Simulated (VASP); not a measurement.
Set up this calculation in VASP 6.6.1, as the native input.

```yaml
Task: single point
Functional: PBE
Potentials_or_basis: VASP PAW PBE potentials, release 64 (Mg, Cd, Te, S)
Cutoff: 600 eV
k_mesh: 6 × 6 × 4
Occupations: gaussian, width 0.02 eV
Spin: no spin polarisation
Dipole_correction: no
Further_INCAR_settings: ALGO = Normal; EDIFF = 1e-06; NBANDS = 21
```

The structure of MgCdTeS lies in POSCAR:

```
MgCdTeS
1.0
    4.2073703255      0.0000000000      0.0000000000
   -2.1036851628      3.6436895850      0.0000000000
    0.0000000000      0.0000000000      7.0077020203
Mg Cd Te S
1 1 1 1
Direct
    0.3333333333      0.6666666667      0.9613020982
    0.0000000000      0.0000000000      0.4380824162
    0.6666666667      0.3333333333      0.6491489587
    0.0000000000      0.0000000000      0.0806645169
```

The cell was built from a structure type or drawn by symmetry, and may not be a known phase.

One way to write it, as run:

INCAR

```
SYSTEM = MgCdTeS
ALGO = Normal
EDIFF = 1E-6
ENCUT = 600
GGA = PE
GGA_COMPAT = .FALSE.
ISIF = 2
ISMEAR = 0
LASPH = .TRUE.
LCHARG = .FALSE.
LREAL = .FALSE.
LWAVE = .FALSE.
NBANDS = 21
NELM = 120
PREC = Accurate
SIGMA = 0.02
```

KPOINTS

```
k-points
0
G
  6 6 4
  0 0 0
```

Potentials or basis: VASP PAW PBE potentials, release 64 (Mg, Cd, Te, S).

The run is started by

```console
$ cat potpaw_PBE.64/Mg/POTCAR potpaw_PBE.64/Cd/POTCAR potpaw_PBE.64/Te/POTCAR potpaw_PBE.64/S/POTCAR > POTCAR
$ mpirun -np 1 vasp_std > vasp.out
```

It gave:

```yaml
Pressure: 0.0 GPa
Largest_force: 0.046 eV/Å
Band_gap_on_the_k_mesh: 0.84 eV
```

Caveat: spin-orbit coupling is left out, which moves the levels of the heavy elements.

It took 2.3 min on 1 thread of Intel Xeon 8259CL, with other jobs on the host, peak memory 0.31 GiB.
